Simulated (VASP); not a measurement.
# AlN (Pm) in VASP: further runs

Runs on AlN. Level: LDA. Tasks: single point.

Everything below comes from runs of VASP 6.6.1. Logs are shortened: lines on timing, memory, paths and dates and some standing lists are left out, and cuts for length are marked.

**1. The cell of the first run**

It takes space group Pm (No. 6, monoclinic). The conventional cell has a = 3.276 Å, b = 4.101 Å, c = 5.674 Å, α = 90.00°, β = 90.00°, γ = 90.00°. Al (site symmetry m) has 4 N at 1.57 to 2.16 Å within 2.2 Å. Al (site symmetry m) has 5 N at 1.89 to 2.05 Å within 2.5 Å. Within 2.8 Å of Al (site symmetry m) lie 5 N at 1.89 to 2.05 Å and 6 Al at 2.58 to 2.79 Å. Al (site symmetry m) has 5 N at 1.89 to 2.05 Å within 2.5 Å. N (site symmetry m) has 5 Al at 1.89 to 2.16 Å within 2.5 Å. Within 2.5 Å of N (site symmetry m) lie 5 Al at 1.89 to 2.05 Å. Within 2.1 Å of N (site symmetry m) lie 5 Al at 1.57 to 2.05 Å. Within 2.6 Å of N (site symmetry m) lie 5 Al at 1.89 to 2.55 Å.

**2. Single point, LDA (atom 1 (Al) moved by +0.620 Å along [1 0 0] and +0.248 Å along [1 2 0])**

Input file INCAR:

```
ALGO     = Normal         # electronic algorithm
EDIFF    = 1E-6           # SCF threshold, eV
ENCUT    = 1330           # plane-wave cutoff, eV
GGA_COMPAT= False        
ISIF     = 2              # what is computed and relaxed
ISMEAR   = 0              # smearing method
LASPH    = True           # aspherical terms in the spheres
LCHARG   = False          # write CHGCAR
LREAL    = False          # projectors in reciprocal space
LWAVE    = False          # write WAVECAR
NBANDS   = 26             # bands
NELM     = 120            # most SCF steps
PREC     = Accurate       # precision mode
SIGMA    = 0.05           # smearing width, eV
```

Input file KPOINTS:

```
k-points
0
Gamma
  8 6 4
```

Input file POSCAR:

```
AlN
1.0
   -1.6378403119      2.8368226349      0.0000000000
    0.0000000000      0.0000000000      4.1006264518
    4.9135209358      2.8368226349      0.0000000000
Al N
4 4
Direct
    0.4709294920      0.7500000000      0.2831589250
    1.0000000000      0.7500000000      0.6666666667
    0.0000000000      0.2500000000      0.3333333333
    0.5000000000      0.2500000000      0.8333333333
    0.5000000000      0.2500000000      0.1666666667
    1.0000000000      0.2500000000      0.6666666667
    0.0000000000      0.7500000000      0.3333333333
    0.5000000000      0.7500000000      0.8333333333
```

Potentials or basis: VASP PAW LDA potentials, release 64 (Al, N_h).

Started as:

```sh
cat potpaw_LDA.64/Al/POTCAR potpaw_LDA.64/N_h/POTCAR > POTCAR
mpirun -np 1 vasp_std > vasp.out
```

OUTCAR:

```text
EDIFF = 1E-6
   ENCUT = 1330
   ISIF = 2
   ISMEAR = 0
   LASPH = True
   LREAL = False
   NELM = 120
   PREC = Accurate

 ion  position               nearest neighbor table
   1  0.471  0.750  0.283-   7 1.57   7 1.76   5 2.16   5 2.16   3 2.58   3 2.58   2 2.67   3 2.70
                             3 2.70   2 2.78   4 3.28   4 3.28
   2  0.000  0.750  0.667-   8 1.89   8 1.89   7 1.89   6 2.05   6 2.05   1 2.67   1 2.78   4 2.79
                             4 2.79   4 2.79   4 2.79   3 2.79   3 2.79
   3  0.000  0.250  0.333-   5 1.89   5 1.89   6 1.89   7 2.05   7 2.05   1 2.58   1 2.58   1 2.70
                             1 2.70   2 2.79   2 2.79   4 3.28   4 3.28   4 3.28   4 3.28
   4  0.500  0.250  0.833-   6 1.89   6 1.89   5 1.89   8 2.05   8 2.05   2 2.79   2 2.79   2 2.79
                             2 2.79   1 3.28   1 3.28   3 3.28   3 3.28   3 3.28   3 3.28
   5  0.500  0.250  0.167-   3 1.89   3 1.89   4 1.89   1 2.16   1 2.16
   6  0.000  0.250  0.667-   4 1.89   4 1.89   3 1.89   2 2.05   2 2.05
   7  0.000  0.750  0.333-   1 1.57   1 1.76   2 1.89   3 2.05   3 2.05
   8  0.500  0.750  0.833-   2 1.89   2 1.89   4 2.05   4 2.05

  LATTYP: Found a simple orthorhombic cell.
 ALAT       =     3.2756806238
 B/A-ratio  =     1.2518395176
 C/A-ratio  =     1.7320508076

  Lattice vectors:

 A1 = (  -1.6378403119,   2.8368226349,   0.0000000000)
 A2 = (   0.0000000000,   0.0000000000,   4.1006264518)
 A3 = (   4.9135209358,   2.8368226349,   0.0000000000)

Analysis of symmetry for initial positions (statically):
=====================================================================
 Subroutine PRICEL returns:
 Original cell was already a primitive cell.

 Routine SETGRP: Setting up the symmetry group for a
 simple orthorhombic supercell.

 Subroutine GETGRP returns: Found  2 space group operations
 (whereof  1 operations were pure point group operations)
 out of a pool of  8 trial point group operations.

The static configuration has the point symmetry C_1 .
 The point group associated with its full space group is C_1h.

Analysis of symmetry for dynamics (positions and initial velocities):
=====================================================================
 Subroutine PRICEL returns:
 Original cell was already a primitive cell.

 Routine SETGRP: Setting up the symmetry group for a
 simple orthorhombic supercell.

 Subroutine GETGRP returns: Found  2 space group operations
 (whereof  1 operations were pure point group operations)
 out of a pool of  8 trial point group operations.

The dynamic configuration has the point symmetry C_1 .
 The point group associated with its full space group is C_1h.

 Subroutine INISYM returns: Found  2 space group operations
 (whereof  1 operations are pure point group operations),
 and found     1 'primitive' translations

----------------------------------------------------------------------------------------

                                     Primitive cell

  volume of cell :      76.2103

  direct lattice vectors                    reciprocal lattice vectors
    -1.637840312  2.836822635  0.000000000    -0.152640033  0.264380293  0.000000000
     0.000000000  0.000000000  4.100626452     0.000000000  0.000000000  0.243865178
     4.913520936  2.836822635  0.000000000     0.152640033  0.088126764  0.000000000

  length of vectors
     3.275680624  4.100626452  5.673645270     0.305280067  0.243865178  0.176253529

  position of ions in fractional coordinates (direct lattice)
     0.470929492  0.750000000  0.283158925
     0.000000000  0.750000000  0.666666667
     0.000000000  0.250000000  0.333333333
     0.500000000  0.250000000  0.833333333
     0.500000000  0.250000000  0.166666667
     0.000000000  0.250000000  0.666666667
     0.000000000  0.750000000  0.333333333
     0.500000000  0.750000000  0.833333333

  ion indices of the primitive-cell ions
   primitive index   ion index
                 1           1
                 2           2
                 3           3
                 4           4
                 5           5
                 6           6
                 7           7
                 8           8

----------------------------------------------------------------------------------------

 KPOINTS: k-points

Automatic generation of k-mesh.
 Grid dimensions read from file:
 generate k-points for:    8    6    4

 Generating k-lattice:

  Cartesian coordinates                     Fractional coordinates (reciprocal lattice)
    -0.019080004  0.033047537  0.000000000     0.125000000  0.000000000  0.000000000
     0.000000000  0.000000000  0.040644196     0.000000000  0.166666667  0.000000000
     0.038160008  0.022031691  0.000000000     0.000000000  0.000000000  0.250000000

  Length of vectors
     0.038160008  0.040644196  0.044063382

  Shift w.r.t. Gamma in fractional coordinates (k-lattice)
     0.000000000  0.000000000  0.000000000

 Subroutine IBZKPT returns following result:
 ===========================================

 Found     72 irreducible k-points:

 Following reciprocal coordinates:
            Coordinates               Weight
  0.000000  0.000000  0.000000      1.000000
  0.125000  0.000000  0.000000      2.000000
  0.250000  0.000000  0.000000      2.000000
  0.375000  0.000000  0.000000      2.000000
  0.500000  0.000000  0.000000      1.000000
  0.000000  0.166667  0.000000      2.000000
[... 16 lines left out ...]
  0.125000  0.000000 -0.250000      2.000000
  0.250000  0.000000  0.250000      2.000000
 [... further k-points ...]
   k-points           NKPTS =     72   k-points in BZ     NKDIM =     72   number of bands    NBANDS=     26
   number of dos      NEDOS =    301   number of ions     NIONS =      8
   total plane-waves  NPLWV = 140000
   dimension x,y,z NGX =    40 NGY =   50 NGZ =   70
   dimension x,y,z NGXF=    80 NGYF=  100 NGZF=  140
   ions per type =               4   4
   NGX,Y,Z   is equivalent  to a cutoff of  20.30, 20.27, 20.51 a.u.
   NGXF,Y,Z  is equivalent  to a cutoff of  40.60, 40.54, 41.02 a.u.
 SYSTEM =  unknown system
   PREC   = accura    normal or accurate (medium, high low for compatibility)
   ISTART =      0    job   : 0-new  1-cont  2-samecut
   ICHARG =      2    charge: 1-file 2-atom 10-const
   ISPIN  =      1    spin polarized calculation?
   LNONCOLLINEAR =      F non collinear calculations
   LSORBIT =      F    spin-orbit coupling
   LASPH  =      T    aspherical Exc in radial PAW
   ENCUT  = 1330.0 eV  97.75 Ry    9.89 a.u.   9.74 12.19 16.87*2*pi/ulx,y,z
   NELM   =    120;   NELMIN=  2; NELMDL= -5     # of ELM steps
   EDIFF  = 0.1E-05   stopping-criterion for ELM
   LREAL  =      F    real-space projection
   EDIFFG = 0.1E-04   stopping-criterion for IOM
   NSW    =      0    number of steps for IOM
   IBRION =     -1    ionic relax: 0-MD 1-quasi-New 2-CG
   NFREE  =      0    steps in history (QN), initial steepest desc. (CG)
   ISIF   =      2    stress and relaxation
   ISYM   =      2    0-nonsym 1-usesym 2-fastsym
   POTIM  = 0.5000    time-step for ionic-motion
   TEBEG  =    0.0;   TEEND  =   0.0 temperature during run
   PSTRESS=    0.0 pullay stress
   NELECT =      32.0000    total number of electrons
   NUPDOWN=      -1.0000    fix difference up-down
   EMIN   =  10.00;   EMAX   =-10.00  energy-range for DOS
   EFERMI =   0.00;   METHOD = LEGACY
   ISMEAR =     0;   SIGMA  =   0.05  broadening in eV -4-tet -1-fermi 0-gaus
   EFERMI_NEDOS =   21; number of points for ismear=-14 and -15
   IALGO  =     38    algorithm
   IMIX   =      4    mixing-type and parameters
     AMIX     =   0.40;   BMIX     =  1.00
     AMIX_MAG =   1.60;   BMIX_MAG =  1.00
  volume/ion in A,a.u.               =       9.53        64.29
  Fermi-wavevector in a.u.,A,eV,Ry     =   1.225896  2.316607 20.447110  1.502820
  Thomas-Fermi vector in A             =   2.360917
   LORBIT       =      0    0 simple, 1 ext, 2 COOP (PROOUT), +10 PAW based schemes
   GGA     = CA    functional components
   LHFCALC =     F    Hartree Fock is set to
   AEXX    =    0.0000 exact exchange contribution
   IVDW    =     0    specifies the selected vdW correction
   LEPSILON=     F    determine dielectric tensor
   LRPA    =     F    only Hartree local field effects (RPA)
 non-spin polarized calculation
 Gauss-broadening in eV      SIGMA  =   0.05
  energy-cutoff  :     1330.00
  volume of cell :       76.21
 maximum number of plane-waves:      8448
 NGX is ok and might be reduce to    40

 number of electron      31.9999999 magnetization

 Free energy of the ion-electron system (eV)
  ---------------------------------------------------
  ext. energy  EPLUGINS =         0.00000000
  ---------------------------------------------------
  free energy    TOTEN  =       -61.74122170 eV

  energy without entropy =      -61.74122170  energy(sigma->0) =      -61.74122170

 E-fermi :   8.7963     XC(G=0): -11.6856

 val. band max:        8.5613525969   @ k =   0.0000   0.0000   0.0000
 cond. band min:      10.8126209783   @ k =   0.5000   0.0000   0.5000
 fundamental gap:      2.2512683814
 Fermi energy:         8.7962806369

 k-point     1 :       0.0000    0.0000    0.0000
  band No.  band energies     occupation
      1      -9.0442      2.00000
      2      -6.5745      2.00000
      3      -5.4716      2.00000
      4      -3.9454      2.00000
      5       0.9678      2.00000
      6       1.6965      2.00000
[... 18 lines left out ...]
     25      17.8967      0.00000
     26      18.9818      0.00000

 k-point     2 :       0.1250    0.0000    0.0000
  band No.  band energies     occupation
      1      -8.9115      2.00000
      2      -6.4634      2.00000
      3      -5.4849      2.00000
      4      -3.9596      2.00000
      5       1.1061      2.00000
      6       1.5001      2.00000
[... 18 lines left out ...]
     25      17.9325      0.00000
[... 608 lines left out ...]
     25      17.8479      0.00000
     26      18.4585      0.00000

 k-point    24 :       0.2500    0.0000    0.2500
  band No.  band energies     occupation
      1      -8.4726      2.00000
      2      -6.4365      2.00000
      3      -5.4155      2.00000
      4      -4.0114      2.00000
      5       1.2503      2.00000
      6       1.5912      2.00000
[... 18 lines left out ...]
     25      18.0096      0.00000
     26      18.7804      0.00000

 [... further k-points ...]

------------------------ aborting loop because EDIFF is reached ----------------------------------------

  FORCE on cell =-STRESS in cart. coord.  units (eV):
  Direction    XX          YY          ZZ          XY          YZ          ZX
  --------------------------------------------------------------------------------------
  -------------------------------------------------------------------------------------
  Total        5.3616809     11.5438455      0.5570456     -9.2261199      0.0000000      0.0000000
  in kB      112.7191233    242.6873555     11.7108213   -193.9615913      0.0000000      0.0000000
  external PRESSURE =     122.3724334 kB  Pullay stress =       0.0000000 kB

 VOLUME and BASIS-vectors are now :
 -----------------------------------------------------------------------------
  energy-cutoff  :     1330.00
  volume of cell :       76.21
      direct lattice vectors                 reciprocal lattice vectors
    -1.637840312  2.836822635  0.000000000    -0.152640033  0.264380293  0.000000000
     0.000000000  0.000000000  4.100626452     0.000000000  0.000000000  0.243865178
     4.913520936  2.836822635  0.000000000     0.152640033  0.088126764  0.000000000

 POSITION                                       TOTAL-FORCE (eV/Angst)
 -----------------------------------------------------------------------------------
      0.62000      2.13922      3.07547        -9.010877      2.718515      0.000000
      3.27568      1.89122      3.07547         2.714478      1.399270      0.000000
      1.63784      0.94561      1.02516        -0.418519     -0.692142      0.000000
      3.27568      3.78243      1.02516         0.675045      0.401281      0.000000
      0.00000      1.89122      1.02516         2.329483      1.147538      0.000000
      3.27568      1.89122      1.02516        -0.930939     -0.541376      0.000000
      1.63784      0.94561      3.07547         5.614653     -3.813842      0.000000
      3.27568      3.78243      3.07547        -0.973325     -0.619243      0.000000
 -----------------------------------------------------------------------------------
    total drift:                               -0.000711      0.000268     -0.000000

  FREE ENERGIE OF THE ION-ELECTRON SYSTEM (eV)
  ---------------------------------------------------
  free  energy   TOTEN  =       -61.7412216993 eV

  energy  without entropy=      -61.7412216993  energy(sigma->0) =      -61.74122170
```

It took 7.9 min on 1 thread of Intel Xeon Platinum 8488C (Sapphire Rapids), shared host; peak memory 0.59 GiB.

Results:

- Free energy: -61.7412 eV
- Pressure: 12.2 GPa
- Largest force: 9.412 eV/Å
- Band gap on the k mesh: 2.25 eV (least direct gap 2.30 eV)

Forces on the atoms (eV/Å):
```
Al  -9.011  2.719  0.000
Al   2.714  1.399  0.000
Al  -0.419 -0.692  0.000
Al   0.675  0.401  0.000
N    2.329  1.148  0.000
N   -0.931 -0.541  0.000
N    5.615 -3.814  0.000
N   -0.973 -0.619  0.000
```

Caveat: the cell differs from its parent crystal (atom 1 (Al) moved by +0.620 Å along [1 0 0] and +0.248 Å along [1 2 0]); the stress differs along the axes, from 1 to 24 GPa; forces of over 1 eV/Å act on the atoms, so gaps and moduli don't describe the material at rest.

(Part 1 of 2 ends here.)
